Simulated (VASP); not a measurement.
# Al12H4C in VASP: notebook

The runs below take Al12H4C through single point, with PBE+D3(BJ).

All numbers are computed with VASP 6.6.1; they aren't measurements. Logs are shortened: lines on timing, memory, paths and dates and some standing lists are left out, and cuts for length are marked.

**1. The cell of the first run**

The cell holds a slab with vacuum, 17 atoms: a = 5.728 Å, b = 5.728 Å, c = 17.677 Å, α = 90.00°, β = 90.00°, γ = 60.00°.

**2. Single point, PBE+D3(BJ)**

Contents of INCAR:

```
PREC     = Accurate       # precision mode
ENCUT    = 520            # plane-wave cutoff, eV
EDIFF    = 1E-6           # SCF threshold, eV
ISMEAR   = 0              # smearing method
SIGMA    = 0.1            # smearing width, eV
LREAL    = F              # projectors in reciprocal space
LASPH    = T              # aspherical terms in the spheres
NELM     = 120            # most SCF steps
ALGO     = Normal         # electronic algorithm
ISIF     = 2              # what is computed and relaxed
LWAVE    = F              # write WAVECAR
LCHARG   = T              # write CHGCAR
GGA      = PE             # functional
IVDW     = 12             # dispersion correction
LELF     = T              # ELF
LVHAR    = T            
NBANDS   = 36             # bands
GGA_COMPAT= F            
NELMDL   = -8
```

Contents of KPOINTS:

```
regular mesh
0
Gamma
  3 3 1
```

Contents of POSCAR:

```
Al12H4C
1.0
    5.7275650000      0.0000000000      0.0000000000
    2.8637820000      4.9602170000      0.0000000000
    0.0000000000      0.0000000000     17.6765370000
Al C H
12 1 4
Direct
    0.1666666208      0.1666667003      0.0565722234
    0.6666667081      0.1666667003      0.0565722234
    0.1666666712      0.6666665995      0.0565722234
    0.6666667585      0.6666665995      0.0565722234
   -0.1666666712      0.3333334005      0.1888531108
    0.3333332415      0.3333334005      0.1888531108
   -0.1666666208      0.8333332997      0.1888531108
    0.3333332919      0.8333332997      0.1888531108
    0.0000000000      0.0000000000      0.3211339981
    0.5000000873      0.0000000000      0.3211339981
   -0.0000000504      0.5000001008      0.3211339981
    0.5000000369      0.5000001008      0.3211339981
    0.4917086481      0.0117958549      0.4817990085
    0.6683412439      0.0180324772      0.4614329719
    0.3081945271      0.1879939930      0.4614329719
    0.4968749951     -0.1706993867      0.4614329719
    0.4917086481      0.0117958549      0.5434626137
```

Potentials or basis: VASP PAW PBE potentials, release 64 (Al, C, H).

The run is started by

```
> cat potpaw_PBE.64/Al/POTCAR potpaw_PBE.64/C/POTCAR potpaw_PBE.64/H/POTCAR > POTCAR
> mpirun -np 1 vasp_std > vasp.out
```

OUTCAR:

```text
PREC = Accurate
   ENCUT = 520
   EDIFF = 1E-6
   ISMEAR = 0
   LREAL = F
   LASPH = T
   NELM = 120
   ISIF = 2
   GGA = PE
   IVDW = 12
   NELMDL = -8
 IVDW          = 12

 ion  position               nearest neighbor table
   1  0.167  0.167  0.057-   6 2.86   5 2.86   2 2.86   4 2.86   3 2.86   8 2.86   3 2.86   2 2.86
                             4 2.86
   2  0.667  0.167  0.057-   5 2.86   1 2.86   4 2.86   7 2.86   6 2.86   3 2.86   3 2.86   4 2.86
                             1 2.86
   3  0.167  0.667  0.057-   6 2.86   8 2.86   7 2.86   4 2.86   1 2.86   2 2.86   2 2.86   1 2.86
                             4 2.86
   4  0.667  0.667  0.057-   5 2.86   7 2.86   3 2.86   1 2.86   2 2.86   8 2.86   2 2.86   3 2.86
                             1 2.86
   5  0.833  0.333  0.189-   4 2.86  12 2.86  11 2.86   2 2.86   1 2.86   6 2.86   7 2.86   9 2.86
                             8 2.86   8 2.86   7 2.86   6 2.86
   6  0.333  0.333  0.189-   3 2.86  11 2.86   1 2.86   5 2.86   7 2.86   8 2.86  10 2.86  12 2.86
                             2 2.86   8 2.86   5 2.86   7 2.86
   7  0.833  0.833  0.189-  11 2.86  10 2.86   9 2.86   4 2.86   3 2.86   8 2.86   6 2.86   5 2.86
                             2 2.86   5 2.86   8 2.86   6 2.86
   8  0.333  0.833  0.189-  12 2.86   9 2.86   3 2.86   7 2.86   6 2.86   1 2.86  10 2.86   4 2.86
                             5 2.86   5 2.86   6 2.86   7 2.86
   9  0.000  0.000  0.321-   8 2.86   7 2.86  10 2.86  11 2.86   5 2.86  12 2.86  12 2.86  11 2.86
                            10 2.86
  10  0.500  0.000  0.321-   7 2.86   9 2.86  11 2.86  12 2.86   6 2.86   8 2.86  12 2.86   9 2.86
                            11 2.86
  11  1.000  0.500  0.321-   7 2.86   6 2.86   5 2.86  12 2.86  10 2.86   9 2.86   9 2.86  12 2.86
                            10 2.86
  12  0.500  0.500  0.321-   8 2.86   5 2.86  11 2.86  10 2.86   6 2.86   9 2.86   9 2.86  10 2.86
                            11 2.86
  13  0.492  0.012  0.482-  17 1.09  14 1.09  16 1.09  15 1.09
  14  0.668  0.018  0.461-  13 1.09
  15  0.308  0.188  0.461-  13 1.09
  16  0.497  0.829  0.461-  13 1.09
  17  0.492  0.012  0.543-  13 1.09

  LATTYP: Found a hexagonal cell.
 ALAT       =     5.7275649303
 C/A-ratio  =     3.0862220185

  Lattice vectors:

 A1 = (  -2.8637820000,  -4.9602170000,   0.0000000000)
 A2 = (   5.7275650000,   0.0000000000,   0.0000000000)
 A3 = (   0.0000000000,   0.0000000000,  17.6765370000)

Analysis of symmetry for initial positions (statically):
=====================================================================
 Subroutine PRICEL returns:
 Original cell was already a primitive cell.

 Routine SETGRP: Setting up the symmetry group for a
 hexagonal supercell.

 Subroutine GETGRP returns: Found  1 space group operations
 (whereof  1 operations were pure point group operations)
 out of a pool of 24 trial point group operations.

The static configuration has the point symmetry C_1 .

Analysis of symmetry for dynamics (positions and initial velocities):
=====================================================================
 Subroutine PRICEL returns:
 Original cell was already a primitive cell.

 Routine SETGRP: Setting up the symmetry group for a
 hexagonal supercell.

 Subroutine GETGRP returns: Found  1 space group operations
 (whereof  1 operations were pure point group operations)
 out of a pool of 24 trial point group operations.

The dynamic configuration has the point symmetry C_1 .

 Subroutine INISYM returns: Found  1 space group operations
 (whereof  1 operations are pure point group operations),
 and found     1 'primitive' translations

----------------------------------------------------------------------------------------

                                     Primitive cell

  volume of cell :     502.1898

  direct lattice vectors                    reciprocal lattice vectors
     5.727565000  0.000000000  0.000000000     0.174594265 -0.100802024  0.000000000
     2.863782000  4.960217000  0.000000000     0.000000000  0.201604083  0.000000000
     0.000000000  0.000000000 17.676537000     0.000000000  0.000000000  0.056572167

  length of vectors
     5.727565000  5.727564930 17.676537000     0.201604081  0.201604083  0.056572167

  position of ions in fractional coordinates (direct lattice)
     0.166666621  0.166666700  0.056572223
     0.666666708  0.166666700  0.056572223
     0.166666671  0.666666599  0.056572223
     0.666666758  0.666666599  0.056572223
     0.833333329  0.333333401  0.188853111
     0.333333242  0.333333401  0.188853111
[... 9 lines left out ...]
     0.496874995  0.829300613  0.461432972
     0.491708648  0.011795855  0.543462614

  ion indices of the primitive-cell ions
   primitive index   ion index
                 1           1
                 2           2
                 3           3
                 4           4
                 5           5
                 6           6
[... 74 lines left out ...]
     AMIX     =   0.40;   BMIX     =  1.00
     AMIX_MAG =   1.60;   BMIX_MAG =  1.00
  volume/ion in A,a.u.               =      29.54       199.35
  Fermi-wavevector in a.u.,A,eV,Ry     =   0.727115  1.374048  7.193348  0.528696
  Thomas-Fermi vector in A             =   1.818258
   LORBIT       =      0    0 simple, 1 ext, 2 COOP (PROOUT), +10 PAW based schemes
   GGA     = PE    functional components
   LHFCALC =     F    Hartree Fock is set to
   AEXX    =    0.0000 exact exchange contribution
   IVDW    =    12    specifies the selected vdW correction
   LEPSILON=     F    determine dielectric tensor
   LRPA    =     F    only Hartree local field effects (RPA)
 non-spin polarized calculation
 Gauss-broadening in eV      SIGMA  =   0.10
  energy-cutoff  :      520.00
  volume of cell :      502.19
 maximum number of plane-waves:     13577
 NGX is ok and might be reduce to    42

 number of electron      44.0000000 magnetization

 Free energy of the ion-electron system (eV)
  ---------------------------------------------------
  ext. energy  EPLUGINS =         0.00000000
  ---------------------------------------------------
  free energy    TOTEN  =       -66.04598680 eV

  energy without entropy =      -65.98153807  energy(sigma->0) =      -66.01376244

 E-fermi :   0.9677     XC(G=0):  -5.6063

 val. band max:        0.9031462414   @ k =   0.3333   0.3333   0.0000
 cond. band min:       1.0015156824   @ k =   0.0000   0.0000   0.0000
 fundamental gap:      0.0983694411
 Fermi energy:         0.9677046536

 k-point     1 :       0.0000    0.0000    0.0000
  band No.  band energies     occupation
      1     -12.6454      2.00000
      2      -9.2950      2.00000
      3      -7.5531      2.00000
      4      -5.4454      2.00000
      5      -5.0340      2.00000
      6      -4.9919      2.00000
[... 26 lines left out ...]
     33       3.8239      0.00000
     34       4.1373      0.00000

 k-point     2 :       0.3333    0.0000    0.0000
  band No.  band energies     occupation
      1     -12.6367      2.00000
      2      -8.6320      2.00000
      3      -6.9085      2.00000
      4      -6.6626      2.00000
      5      -5.3351      2.00000
      6      -5.1840      2.00000
[... 26 lines left out ...]
     33       4.5377      0.00000
     34       4.6815      0.00000

 k-point     3 :       0.3333    0.3333    0.0000
  band No.  band energies     occupation
      1     -12.6367      2.00000
      2      -8.6320      2.00000
      3      -6.9085      2.00000
      4      -6.6626      2.00000
      5      -5.3350      2.00000
      6      -5.1873      2.00000
[... 26 lines left out ...]
     33       4.5374      0.00000
     34       4.6829      0.00000

 k-point     4 :       0.0000    0.3333    0.0000
  band No.  band energies     occupation
      1     -12.6367      2.00000
      2      -8.6320      2.00000
      3      -6.9084      2.00000
      4      -6.6625      2.00000
      5      -5.3338      2.00000
      6      -5.1633      2.00000
[... 26 lines left out ...]
     33       4.5384      0.00000
     34       4.6825      0.00000

 k-point     5 :      -0.3333    0.3333    0.0000
  band No.  band energies     occupation
      1     -12.6324      2.00000
      2      -7.3194      2.00000
      3      -7.3150      2.00000
      4      -7.3113      2.00000
      5      -5.7626      2.00000
      6      -5.6425      2.00000
[... 26 lines left out ...]
     33       4.5311      0.00000
     34       4.6151      0.00000
 [bands above 34 left out]

------------------------ aborting loop because EDIFF is reached ----------------------------------------

 Edisp (eV)   -2.98798

 E8    (eV) :    -1.3485

  FORCE on cell =-STRESS in cart. coord.  units (eV):
  Direction    XX          YY          ZZ          XY          YZ          ZX
  --------------------------------------------------------------------------------------
  -------------------------------------------------------------------------------------
  Total      -8.04136    -8.04089     2.59990     0.00130    -0.02198    -0.01796
  in kB     -25.65501   -25.65352     8.29467     0.00415    -0.07012    -0.05730
  external pressure =      -14.34 kB  Pullay stress =        0.00 kB

 VOLUME and BASIS-vectors are now :
 -----------------------------------------------------------------------------
  energy-cutoff  :      520.00
  volume of cell :      502.19
      direct lattice vectors                 reciprocal lattice vectors
     5.727565000  0.000000000  0.000000000     0.174594265 -0.100802024  0.000000000
     2.863782000  4.960217000  0.000000000     0.000000000  0.201604083  0.000000000
     0.000000000  0.000000000 17.676537000     0.000000000  0.000000000  0.056572167

 POSITION                                       TOTAL-FORCE (eV/Angst)
 -----------------------------------------------------------------------------------
      1.43189      0.82670      1.00000        -0.019292      0.012217     -0.011724
      4.29567      0.82670      1.00000         0.020930      0.008563     -0.011788
      2.86378      3.30681      1.00000        -0.000352      0.001173     -0.004816
      5.72757      3.30681      1.00000        -0.001378     -0.021448     -0.011930
      5.72756      1.65341      3.33827        -0.000418      0.000872     -0.020171
      2.86378      1.65341      3.33827        -0.002579      0.003863     -0.020416
[... 9 lines left out ...]
      5.22082      4.11351      8.15654        -0.071581     -0.181424      0.018703
      2.85007      0.05851      9.60654         0.000245     -0.007277      0.309843
 -----------------------------------------------------------------------------------
    total drift:                               -0.000027     -0.000042     -0.000013

  FREE ENERGIE OF THE ION-ELECTRON SYSTEM (eV)
  ---------------------------------------------------
  free  energy   TOTEN  =       -69.0339643796 eV

  energy  without entropy=      -68.9695156431  energy(sigma->0) =      -69.00174001
```

Wall time 7 min (1 thread of Intel Xeon 8481C, shared host); peak memory 0.68 GiB.

What came out:

| Property | Result |
| --- | --- |
| Free energy | -69.0340 eV |
| Largest force | 0.381 eV/Å |
| Band gap on the k mesh | zero (bands 22 and 23 overlap by 0.10 eV) |
| Dispersion energy per atom | -0.176 eV |

Forces in eV/Å, atoms in the order of the input:
```
Al  -0.019  0.012 -0.012
Al   0.021  0.009 -0.012
Al   0.000  0.001 -0.005
Al  -0.001 -0.021 -0.012
Al   0.000  0.001 -0.020
Al  -0.003  0.004 -0.020
Al   0.004  0.001 -0.021
Al  -0.001 -0.004 -0.021
Al   0.011  0.017 -0.082
Al   0.002 -0.005 -0.351
Al  -0.024  0.006 -0.082
Al   0.011 -0.016 -0.080
C   -0.057  0.010  0.376
H    0.192  0.005 -0.003
H   -0.063  0.170  0.016
H   -0.072 -0.181  0.019
H    0.000 -0.007  0.310
```

Levels at points of the mesh, in eV from the Fermi level:
```csv
k point,band 20,band 21,band 22,band 23,band 24,band 25
"(0.00, 0.00, 0.00)",-2.38,-0.20,-0.19,-0.16,0.03,0.04
```

Caveat: the k points lie up to 0.42 Å⁻¹ apart; there is no dipole correction, which matters where the two faces differ.

**3. Single point, PBE+D3(BJ)**

Contents of INCAR:

```
  PREC = Accurate
  ENCUT = 520
  EDIFF = 1E-6
  ISMEAR = 0
  SIGMA = 0.1
  LREAL = False
  LASPH = True
  NELM = 120
  ALGO = Normal
  ISIF = 2
  LWAVE = False
  LCHARG = False
  GGA = PE
  IVDW = 12
  NBANDS = 36
  GGA_COMPAT = False
  NELMDL = -8
```

Contents of KPOINTS:

```
Automatic mesh
0
Gamma
  3 3 1
```

Contents of POSCAR:

```
Al12H4C
1.0
    5.7275650000      0.0000000000      0.0000000000
    2.8637820000      4.9602170000      0.0000000000
    0.0000000000      0.0000000000     17.6765370000
Al C H
12 1 4
Direct
    0.1666666208      0.1666667003      0.0565722234
    0.6666667081      0.1666667003      0.0565722234
    0.1666666712      0.6666665995      0.0565722234
    0.6666667585      0.6666665995      0.0565722234
   -0.1666996778      0.3333739230      0.1893974482
    0.3332503785      0.3334366218      0.1892410261
   -0.1666279463      0.8333645484      0.1892389329
    0.3333003699      0.8333087040      0.1892398381
   -0.0000416142      0.0002550292      0.3221341940
    0.4999715015      0.0000344743      0.3216501626
   -0.0002364309      0.5000545339      0.3221268962
    0.5001457457      0.4998644213      0.3221390593
    0.4926601967      0.0097900959      0.5253259165
    0.6739073182      0.0080942023      0.5046171657
    0.3133878654      0.1906676664      0.5043333997
    0.4913483110     -0.1698915592      0.5045616118
    0.4920817429      0.0102517692      0.5873114740
```

Potentials or basis: VASP PAW PBE potentials, release 64 (Al, C, H).

The run is started by

```
> cat potpaw_PBE.64/Al/POTCAR potpaw_PBE.64/C/POTCAR potpaw_PBE.64/H/POTCAR > POTCAR
> mpirun -np 1 vasp_std > vasp.out
```

Wall time 3.9 min (1 thread of Intel Xeon 8481C, shared host); peak memory 0.7 GiB.

Results (log left out):

| Item | Value |
| --- | --- |
| Free energy | -69.2318 eV |
| Largest force | 0.023 eV/Å |
| Band gap on the k mesh | zero (bands 22 and 23 overlap by 0.11 eV) |
| Dispersion energy per atom | -0.171 eV |

Forces on the atoms (eV/Å):
```
Al  -0.004  0.003 -0.001
Al   0.004  0.002 -0.001
Al   0.000  0.000  0.001
Al   0.000 -0.005 -0.001
Al   0.000  0.000  0.000
Al   0.000  0.000  0.000
Al   0.000  0.000  0.001
Al   0.000  0.000  0.000
Al   0.000 -0.001  0.000
Al   0.000  0.000  0.000
Al   0.001  0.000  0.000
Al  -0.001  0.000  0.000
C    0.003 -0.001 -0.006
H    0.020  0.000 -0.005
H   -0.011  0.018 -0.006
H   -0.011 -0.017 -0.006
H    0.000  0.000  0.023
```

Levels at points of the mesh, in eV from the Fermi level:
| k point | band 20 | band 21 | band 22 | band 23 | band 24 | band 25 |
| --- | --- | --- | --- | --- | --- | --- |
| (0.00, 0.00, 0.00) | -2.41 | -0.19 | -0.19 | -0.18 | 0.02 | 0.02 |

Caveat: the k points lie up to 0.42 Å⁻¹ apart; there is no dipole correction, which matters where the two faces differ.

**4. Single point, PBE+D3(BJ)**

Contents of INCAR:

```
SYSTEM = Al12H4C
ALGO = Normal
EDIFF = 1E-6
ENCUT = 520
GGA = PE
GGA_COMPAT = .False.
ISIF = 2
ISMEAR = 0
IVDW = 12
LASPH = .True.
LCHARG = .True.
LELF = .True.
LREAL = .False.
LVHAR = .True.
LWAVE = .False.
NBANDS = 36
NELM = 120
NELMDL = -8
PREC = Accurate
SIGMA = 0.1
```

Contents of KPOINTS:

```
k-points
0
Gamma
  3 3 1
  0 0 0
```

Contents of POSCAR:

```
Al12H4C
1.0
    5.7275650000      0.0000000000      0.0000000000
    2.8637820000      4.9602170000      0.0000000000
    0.0000000000      0.0000000000     17.6765370000
Al C H
12 1 4
Direct
    0.1666666208      0.1666667003      0.0565722234
    0.6666667081      0.1666667003      0.0565722234
    0.1666666712      0.6666665995      0.0565722234
    0.6666667585      0.6666665995      0.0565722234
   -0.1667497088      0.3334366218      0.1892410261
    0.3333002349      0.3333739230      0.1893974482
   -0.1666995428      0.8333087040      0.1892398381
    0.3333719664      0.8333645484      0.1892389329
   -0.0000284112      0.0000344743      0.3216501626
    0.4999582985      0.0002550292      0.3221341940
    0.0001458330      0.4998644213      0.3221390593
    0.4997634818      0.5000545339      0.3221268962
    0.9926602840      0.0097900959      0.5253259165
    1.1739074055      0.0080942023      0.5046171657
    0.8133879527      0.1906676664      0.5043333997
    0.9913482237     -0.1698915592      0.5045616118
    0.9920818302      0.0102517692      0.5873114740
```

The run is started by

```
> cat potpaw_PBE.64/Al/POTCAR potpaw_PBE.64/C/POTCAR potpaw_PBE.64/H/POTCAR > POTCAR
> mpirun -np 1 vasp_std > vasp.out
```

Wall time 7.6 min (1 thread of Intel Xeon 8481C, shared host); peak memory 0.68 GiB.

The run converged. Its results:

```
Free energy                : -69.2318 eV
Largest force              : 0.023 eV/Å
Band gap on the k mesh     : zero (bands 22 and 23 overlap by 0.11 eV)
Dispersion energy per atom : -0.171 eV
```

Forces on the atoms (eV/Å):
```
Al   0.004  0.002 -0.001
Al  -0.004  0.003 -0.001
Al   0.000 -0.005 -0.001
Al   0.000  0.000  0.001
Al   0.000  0.000  0.000
Al   0.000  0.000  0.000
Al   0.000  0.000  0.000
Al   0.000  0.000  0.001
Al   0.000  0.000  0.000
Al   0.000 -0.001  0.000
Al  -0.001  0.000  0.000
Al   0.001  0.000  0.000
C    0.003 -0.001 -0.006
H    0.020  0.000 -0.005
H   -0.011  0.018 -0.006
H   -0.011 -0.017 -0.006
H    0.000  0.000  0.023
```

Levels at points of the mesh, in eV from the Fermi level:
```tsv
k point	band 19	band 20	band 21	band 22	band 23	band 24	band 25	band 26
(0.00, 0.00, 0.00)	-2.41	-2.41	-0.19	-0.19	-0.18	0.02	0.02	0.02
```

Caveat: the k points lie up to 0.42 Å⁻¹ apart; there is no dipole correction, which matters where the two faces differ.

The gap in the log of VASP goes by the Fermi energy; the results here count the filled bands.